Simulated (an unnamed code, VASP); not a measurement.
## One calculation of B2AsH2, two programs

File INCAR:

```
SYSTEM = B2AsH2
PREC = Accurate
ENCUT = 520
EDIFF = 1E-6
ISMEAR = 0
SIGMA = 0.1
LREAL = .FALSE.
LASPH = .TRUE.
NELM = 100
ALGO = Normal
ISIF = 2
LWAVE = .FALSE.
LCHARG = .FALSE.
GGA = PE
NBANDS = 14
```

The input KPOINTS:

```
regular mesh
0
G
  6 6 4
  0 0 0
```

The input POSCAR:

```
B2AsH2
1.0
    3.7066116600      0.0000000000      0.0000000000
    0.0000000000      3.7066116600      0.0000000000
    0.0000000000      0.0000000000      4.1272544500
B H As
2 2 1
Direct
    0.0000000000      0.0000000000      0.1499522300
    0.0000000000      0.0000000000      0.8500477700
    0.0000000000      0.5000000000      0.0000000000
    0.5000000000      0.0000000000      0.0000000000
    0.0000000000      0.0000000000      0.5000000000
```

Input for the unnamed code:

```yaml
crystal:
  lattice:
    - [3.70661166, 0.0, 0.0]
    - [0.0, 3.70661166, 0.0]
    - [0.0, 0.0, 4.12725445]
  atoms:
    - { symbol: B, position: [0.0, 0.0, 0.14995223] }
    - { symbol: B, position: [0.0, 0.0, 0.85004777] }
    - { symbol: H, position: [0.0, 0.5, 0.0] }
    - { symbol: H, position: [0.5, 0.0, 0.0] }
    - { symbol: As, position: [0.0, 0.0, 0.5] }
basis:
  ecutwfc: 420
kpoints:
  mp_grid: { grid: [6, 6, 4] }
hamiltonian:
  xc: pbe
scf:
  occupations: { method: gaussian, width: 0.1 }
  lower_state_search: "off"
output:
  forces: true
  stress: true
  eigenvalues: true
```

Alike in both runs: task single point; functional PBE; k mesh 6 × 6 × 4; occupations gaussian, width 0.1 eV; no spin polarisation.

```csv
,VASP,unnamed code
version,VASP 6.6.1,unnamed code
potentials or method,"VASP PAW PBE potentials, release 64 (B, H, As)","scalar-relativistic, plane waves, PAW"
plane-wave cutoff (eV),520,420
valence electrons in the cell,13,23
```

```csv
,VASP,unnamed code,unnamed code less VASP
gap on the k mesh at the Fermi level (eV),none,none,-
rms of the force components (eV/Å),2.017,1.889,-0.1271
```

Atom by atom the forces differ by 0.127 eV/Å (rms over components). A gap of «none» marks a metal or a gap that the smearing closes. VASP's potentials hold 13 valence electrons a cell and the unnamed code's 23, so a difference there can come from the potentials and not from the codes.

The k mesh is coarse, so the values compare programs but aren't converged.

Run times:

|  | unnamed code | VASP |
| --- | --- | --- |
| wall time | 4.9 s | not given |
| run on | 1 thread | 1 core |
| processor | Intel Xeon at 2.5 GHz (Skylake/Cascade Lake) | Intel Xeon Platinum 8488C (Sapphire Rapids) |
| launch command | `dft run input.yaml --threads 1 --pin off --max-ram 2560MiB --backend cpu --events-out ev --progress --plain --runs-dir out` | `mpirun -np 1 vasp_std > vasp.out` |

Each time is that of a single run on a shared host, so it is rough. A time includes anything else that the run computed. The unnamed code was a development build. These times show the scale of the cost.
